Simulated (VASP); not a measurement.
# CmCuSi (P-6m2) in VASP: further runs

The runs below take CmCuSi through single point, with PBEsol.

Everything below comes from runs of VASP 6.6.1. Logs are shortened: lines on timing, memory, paths and dates and some standing lists are left out, and cuts for length are marked.

**1. The cell of the first run**

The structure is hexagonal, space group P-6m2 (No. 187). The conventional cell has a = 4.070 Å, b = 4.070 Å, c = 4.383 Å, α = 90.00°, β = 90.00°, γ = 120.00°. Cm (site symmetry -6m2) has 6 Cu at 3.21 Å and 6 Si at 3.21 Å and 6 Cm at 4.07 Å within 4.2 Å. Cu (site symmetry -6m2) has 3 Si at 2.35 Å and 6 Cm at 3.21 Å within 3.3 Å. Within 3.3 Å of Si (site symmetry -6m2) lie 3 Cu at 2.35 Å and 6 Cm at 3.21 Å.

**2. Single point, PBEsol, collinear spin**

Input file INCAR:

```
SYSTEM = CmCuSi
PREC     = Accurate       ! precision mode
ENCUT    = 520            ! plane-wave cutoff, eV
EDIFF    = 1E-6           ! SCF threshold, eV
ISMEAR   = 0              ! smearing method
SIGMA    = 0.05           ! smearing width, eV
LREAL    = .FALSE.        ! projectors in reciprocal space
LASPH    = .TRUE.         ! aspherical terms in the spheres
NELM     = 150            ! most SCF steps
ALGO     = Normal         ! electronic algorithm
ISIF     = 2              ! what is computed and relaxed
LWAVE    = .FALSE.        ! write WAVECAR
LCHARG   = .FALSE.        ! write CHGCAR
ISPIN    = 2              ! spin polarisation
MAGMOM   = 7 0 0          ! initial moments
LORBIT   = 11             ! projections on sites
LMAXMIX  = 6              ! l up to which the mixer works
GGA      = PS             ! functional
NBANDS   = 28             ! bands
```

Input file KPOINTS:

```
regular mesh
0
G
  6 6 4
  0 0 0
```

Input file POSCAR:

```
CmCuSi
1.0
    4.0701433609      0.0000000000      0.0000000000
   -2.0350716805      3.5248475477      0.0000000000
    0.0000000000      0.0000000000      4.3833693881
Cm Cu Si
1 1 1
Direct
    0.0000000000      0.0000000000      0.0000000000
    0.6666666667      0.3333333333      0.5000000000
    0.3333333333      0.6666666667      0.5000000000
```

Potentials or basis: VASP PAW PBE potentials, release 64 (Cm, Cu, Si).

Started as:

```sh
cat potpaw_PBE.64/Cm/POTCAR potpaw_PBE.64/Cu/POTCAR potpaw_PBE.64/Si/POTCAR > POTCAR
mpirun -np 1 vasp_std > vasp.out
```

OUTCAR:

```text
SYSTEM = CmCuSi
   PREC = Accurate
   ENCUT = 520
   EDIFF = 1E-6
   ISMEAR = 0
   LREAL = .FALSE.
   LASPH = .TRUE.
   NELM = 150
   ISIF = 2
   ISPIN = 2
   LORBIT = 11
   GGA = PS

 ion  position               nearest neighbor table
   1  0.000  0.000  0.000-   3 3.21   3 3.21   3 3.21   3 3.21   3 3.21   3 3.21
   2  0.667  0.333  0.500-   3 2.35   3 2.35   3 2.35
   3  0.333  0.667  0.500-   2 2.35   2 2.35   2 2.35   1 3.21   1 3.21   1 3.21   1 3.21   1 3.21
                             1 3.21

  LATTYP: Found a hexagonal cell.
 ALAT       =     4.0701433609
 C/A-ratio  =     1.0769570011

  Lattice vectors:

 A1 = (   4.0701433609,   0.0000000000,   0.0000000000)
 A2 = (  -2.0350716805,   3.5248475477,   0.0000000000)
 A3 = (   0.0000000000,   0.0000000000,   4.3833693881)

Analysis of symmetry for initial positions (statically):
=====================================================================
 Subroutine PRICEL returns:
 Original cell was already a primitive cell.

 Routine SETGRP: Setting up the symmetry group for a
 hexagonal supercell.

 Subroutine GETGRP returns: Found 12 space group operations
 (whereof 12 operations were pure point group operations)
 out of a pool of 24 trial point group operations.

The static configuration has the point symmetry D_3h.

Analysis of symmetry for dynamics (positions and initial velocities):
=====================================================================
 Subroutine PRICEL returns:
 Original cell was already a primitive cell.

 Routine SETGRP: Setting up the symmetry group for a
 hexagonal supercell.

 Subroutine GETGRP returns: Found 12 space group operations
 (whereof 12 operations were pure point group operations)
 out of a pool of 24 trial point group operations.

The dynamic configuration has the point symmetry D_3h.

Analysis of structural, dynamic, and magnetic symmetry:
=====================================================================
 Subroutine PRICEL returns:
 Original cell was already a primitive cell.

 Routine SETGRP: Setting up the symmetry group for a
 hexagonal supercell.

 Subroutine GETGRP returns: Found 12 space group operations
 (whereof 12 operations were pure point group operations)
 out of a pool of 24 trial point group operations.

The overall configuration has the point symmetry D_3h.

 Subroutine INISYM returns: Found 12 space group operations
 (whereof 12 operations are pure point group operations),
 and found     1 'primitive' translations

----------------------------------------------------------------------------------------

                                     Primitive cell

  volume of cell :      62.8866

  direct lattice vectors                    reciprocal lattice vectors
     4.070143361  0.000000000  0.000000000     0.245691592  0.141850106  0.000000000
    -2.035071681  3.524847548  0.000000000     0.000000000  0.283700213  0.000000000
     0.000000000  0.000000000  4.383369388     0.000000000  0.000000000  0.228135006

  length of vectors
     4.070143361  4.070143361  4.383369388     0.283700213  0.283700213  0.228135006

  position of ions in fractional coordinates (direct lattice)
     0.000000000  0.000000000  0.000000000
     0.666666667  0.333333333  0.500000000
     0.333333333  0.666666667  0.500000000

  ion indices of the primitive-cell ions
   primitive index   ion index
                 1           1
                 2           2
                 3           3

----------------------------------------------------------------------------------------

 KPOINTS: regular mesh

Automatic generation of k-mesh.
 Grid dimensions read from file:
 generate k-points for:    6    6    4

 Generating k-lattice:

  Cartesian coordinates                     Fractional coordinates (reciprocal lattice)
     0.040948599  0.023641684  0.000000000     0.166666667  0.000000000  0.000000000
     0.000000000  0.047283369  0.000000000     0.000000000  0.166666667  0.000000000
     0.000000000  0.000000000  0.057033751     0.000000000  0.000000000  0.250000000

  Length of vectors
     0.047283369  0.047283369  0.057033751

  Shift w.r.t. Gamma in fractional coordinates (k-lattice)
     0.000000000  0.000000000  0.000000000

 Subroutine IBZKPT returns following result:
 ===========================================

 Found     21 irreducible k-points:

 Following reciprocal coordinates:
            Coordinates               Weight
  0.000000  0.000000  0.000000      1.000000
  0.166667 -0.000000  0.000000      6.000000
  0.333333 -0.000000  0.000000      6.000000
  0.500000 -0.000000  0.000000      3.000000
  0.166667  0.166667  0.000000      6.000000
  0.333333  0.166667  0.000000     12.000000
[... 13 lines left out ...]
  0.333333  0.166667  0.500000     12.000000
  0.333333  0.333333  0.500000      2.000000
   k-points           NKPTS =     21   k-points in BZ     NKDIM =     21   number of bands    NBANDS=     28
   number of dos      NEDOS =    301   number of ions     NIONS =      3
   total plane-waves  NPLWV =  32400
   dimension x,y,z NGX =    30 NGY =   30 NGZ =   36
   dimension x,y,z NGXF=    60 NGYF=   60 NGZF=   72
   ions per type =               1   1   1
   NGX,Y,Z   is equivalent  to a cutoff of  12.25, 12.25, 13.65 a.u.
   NGXF,Y,Z  is equivalent  to a cutoff of  24.51, 24.51, 27.31 a.u.
 SYSTEM =  CmCuSi
   PREC   = accura    normal or accurate (medium, high low for compatibility)
   ISTART =      0    job   : 0-new  1-cont  2-samecut
   ICHARG =      2    charge: 1-file 2-atom 10-const
   ISPIN  =      2    spin polarized calculation?
   LNONCOLLINEAR =      F non collinear calculations
   LSORBIT =      F    spin-orbit coupling
   LASPH  =      T    aspherical Exc in radial PAW
   ENCUT  =  520.0 eV  38.22 Ry    6.18 a.u.   7.57  7.57  8.15*2*pi/ulx,y,z
   NELM   =    150;   NELMIN=  2; NELMDL= -5     # of ELM steps
   EDIFF  = 0.1E-05   stopping-criterion for ELM
   LREAL  =      F    real-space projection
   EDIFFG = 0.1E-04   stopping-criterion for IOM
   NSW    =      0    number of steps for IOM
   IBRION =     -1    ionic relax: 0-MD 1-quasi-New 2-CG
   NFREE  =      0    steps in history (QN), initial steepest desc. (CG)
   ISIF   =      2    stress and relaxation
   ISYM   =      2    0-nonsym 1-usesym 2-fastsym
   POTIM  = 0.5000    time-step for ionic-motion
   TEBEG  =    0.0;   TEEND  =   0.0 temperature during run
   PSTRESS=    0.0 pullay stress
   NELECT =      33.0000    total number of electrons
   NUPDOWN=      -1.0000    fix difference up-down
   EMIN   =  10.00;   EMAX   =-10.00  energy-range for DOS
[... 5 lines left out ...]
     AMIX     =   0.40;   BMIX     =  1.00
     AMIX_MAG =   1.60;   BMIX_MAG =  1.00
  volume/ion in A,a.u.               =      20.96       141.46
  Fermi-wavevector in a.u.,A,eV,Ry     =   1.320465  2.495316 23.723483  1.743627
  Thomas-Fermi vector in A             =   2.450289
   LORBIT       =     11    0 simple, 1 ext, 2 COOP (PROOUT), +10 PAW based schemes
   GGA     = PS    functional components
   LHFCALC =     F    Hartree Fock is set to
   AEXX    =    0.0000 exact exchange contribution
   IVDW    =     0    specifies the selected vdW correction
   LEPSILON=     F    determine dielectric tensor
   LRPA    =     F    only Hartree local field effects (RPA)
 spin polarized calculation
 Gauss-broadening in eV      SIGMA  =   0.05
  energy-cutoff  :      520.00
  volume of cell :       62.89
 maximum number of plane-waves:      1714
   NGX = 15   NGY = 15   NGZ = 17

 number of electron      33.0000006 magnetization       0.0503439

 number of electron      33.0000008 magnetization      -7.4363797

 Free energy of the ion-electron system (eV)
  ---------------------------------------------------
  ext. energy  EPLUGINS =         0.00000000
  ---------------------------------------------------
  free energy    TOTEN  =       -29.48539903 eV

  energy without entropy =      -29.48229110  energy(sigma->0) =      -29.48384507

 E-fermi :   7.6745     XC(G=0): -10.9680

 val. band max:        7.6598534242   @ k =   0.1667   0.1667   0.5000
 cond. band min:       7.6897756381   @ k =   0.5000  -0.0000   0.0000
 fundamental gap:      0.0299222139
 Fermi energy:         7.6745244362

 spin component 1

 k-point     1 :       0.0000    0.0000    0.0000
  band No.  band energies     occupation
      1     -40.6206      1.00000
      2     -11.3474      1.00000
      3     -11.2188      1.00000
      4     -11.2188      1.00000
      5      -1.6161      1.00000
      6       3.7465      1.00000
[... 20 lines left out ...]
     27      14.0395      0.00000
     28      14.0395      0.00000
[... 590 lines left out ...]
 k-point    21 :       0.3333    0.3333    0.5000
  band No.  band energies     occupation
      1     -40.6120      1.00000
      2     -11.4399      1.00000
      3     -11.4249      1.00000
      4     -11.4110      1.00000
      5       0.4445      1.00000
      6       3.1644      1.00000
[... 20 lines left out ...]
     27      15.0081      0.00000
     28      16.0258      0.00000
 Fermi energy:         7.6745244362

 spin component 2

 k-point     1 :       0.0000    0.0000    0.0000
  band No.  band energies     occupation
      1     -44.3209      1.00000
      2     -14.0497      1.00000
      3     -13.9895      1.00000
      4     -13.9895      1.00000
      5      -1.7819      1.00000
      6       3.6704      1.00000
[... 20 lines left out ...]
     27      13.4317      0.00000
     28      13.4317      0.00000
[... 590 lines left out ...]
 k-point    21 :       0.3333    0.3333    0.5000
  band No.  band energies     occupation
      1     -44.3143      1.00000
      2     -14.1599      1.00000
      3     -14.1553      1.00000
      4     -14.0948      1.00000
      5       0.4117      1.00000
      6       2.9629      1.00000
[... 20 lines left out ...]
     27      13.6353      0.00000
     28      15.4604      0.00000

------------------------ aborting loop because EDIFF is reached ----------------------------------------

  FORCE on cell =-STRESS in cart. coord.  units (eV):
  Direction    XX          YY          ZZ          XY          YZ          ZX
  --------------------------------------------------------------------------------------
  -------------------------------------------------------------------------------------
  Total       -2.7000514     -2.7000514     -3.4985295      0.0000000      0.0000000      0.0000000
  in kB      -68.7898715    -68.7898715    -89.1328949      0.0000000      0.0000000      0.0000000
  external PRESSURE =     -75.5708793 kB  Pullay stress =       0.0000000 kB

 VOLUME and BASIS-vectors are now :
 -----------------------------------------------------------------------------
  energy-cutoff  :      520.00
  volume of cell :       62.89
      direct lattice vectors                 reciprocal lattice vectors
     4.070143361  0.000000000  0.000000000     0.245691592  0.141850106  0.000000000
    -2.035071681  3.524847548  0.000000000     0.000000000  0.283700213  0.000000000
     0.000000000  0.000000000  4.383369388     0.000000000  0.000000000  0.228135006

 POSITION                                       TOTAL-FORCE (eV/Angst)
 -----------------------------------------------------------------------------------
      0.00000      0.00000      0.00000        -0.000000      0.000000      0.000000
      2.03507      1.17495      2.19168        -0.000000      0.000000      0.000000
     -0.00000      2.34990      2.19168         0.000000      0.000000      0.000000
 -----------------------------------------------------------------------------------
    total drift:                               -0.000002      0.000001      0.000000

  FREE ENERGIE OF THE ION-ELECTRON SYSTEM (eV)
  ---------------------------------------------------
  free  energy   TOTEN  =       -29.4853990345 eV

  energy  without entropy=      -29.4822910993  energy(sigma->0) =      -29.48384507

 total charge

# of ion       s       p       d       f       tot
--------------------------------------------------
    1        2.157   6.208   0.675   6.961  16.001
    2        0.508   0.439   9.110   0.000  10.058
    3        0.760   0.875   0.000   0.000   1.635
--------------------------------------------------
tot          3.425   7.522   9.785   6.961  27.693

 magnetization (x)

# of ion       s       p       d       f       tot
--------------------------------------------------
    1       -0.026   0.082  -0.245  -6.694  -6.884
    2        0.010  -0.032  -0.010   0.000  -0.031
    3        0.012   0.040   0.000   0.000   0.052
--------------------------------------------------
tot         -0.004   0.090  -0.255  -6.694  -6.864
```

Wall time 3 min (1 thread of Intel Xeon 6975P-C (Granite Rapids), shared host); peak memory 0.28 GiB.

Results:

* Free energy: -29.4854 eV
* Pressure: -7.6 GPa
* Net moment: -7.44 μB per cell
* Site moments: Cm -6.88; Cu -0.03; Si +0.05 μB
* Valence electrons inside the program's atomic spheres: Cm 16.00; Cu 10.06; Si 1.64

Stress tensor (GPa, compression positive):
```
-6.88  0.00  0.00
 0.00 -6.88  0.00
 0.00  0.00 -8.91
```

Levels at points of the mesh, in eV from the Fermi level:
Spin up:
```
           k point  band 9  band 10  band 11  band 12  band 13  band 14  band 15  band 16  band 17  band 18
(0.00, 0.00, 0.00)   -3.15    -3.15    -0.55     0.29     0.54     0.54     0.82     1.07     1.07     1.11
(0.50, 0.00, 0.00)   -3.26    -3.23    -3.09    -0.61    -0.57     0.46     0.83     1.04     1.06     1.23
(0.00, 0.00, 0.50)   -3.19    -3.19    -2.90     0.49     0.49     0.75     1.00     1.26     1.26     1.35
(0.50, 0.00, 0.50)   -3.15    -3.14    -2.85    -1.30    -1.10     0.21     0.95     1.05     1.11     1.21
```
Spin down:
| k point | band 18 | band 19 | band 20 | band 21 | band 22 | band 23 |
| --- | --- | --- | --- | --- | --- | --- |
| (0.00, 0.00, 0.00) | -0.41 | -0.10 | -0.02 | -0.02 | 2.76 | 3.36 |
| (0.50, 0.00, 0.00) | -2.56 | -0.94 | -0.28 | 0.02 | 2.88 | 3.77 |
| (0.00, 0.00, 0.50) | -2.49 | 1.62 | 1.62 | 1.67 | 1.67 | 2.24 |
| (0.50, 0.00, 0.50) | -2.34 | -1.61 | -1.61 | -0.50 | 3.33 | 3.71 |

Caveat: the magnetic or orbital state may not be the lowest; the cell stands under tension; the PAW data sets were made with another functional, which shifts forces and pressure a little; spin-orbit coupling is left out, which moves the levels of the heavy elements.

(Continued in part 2 of 2.)
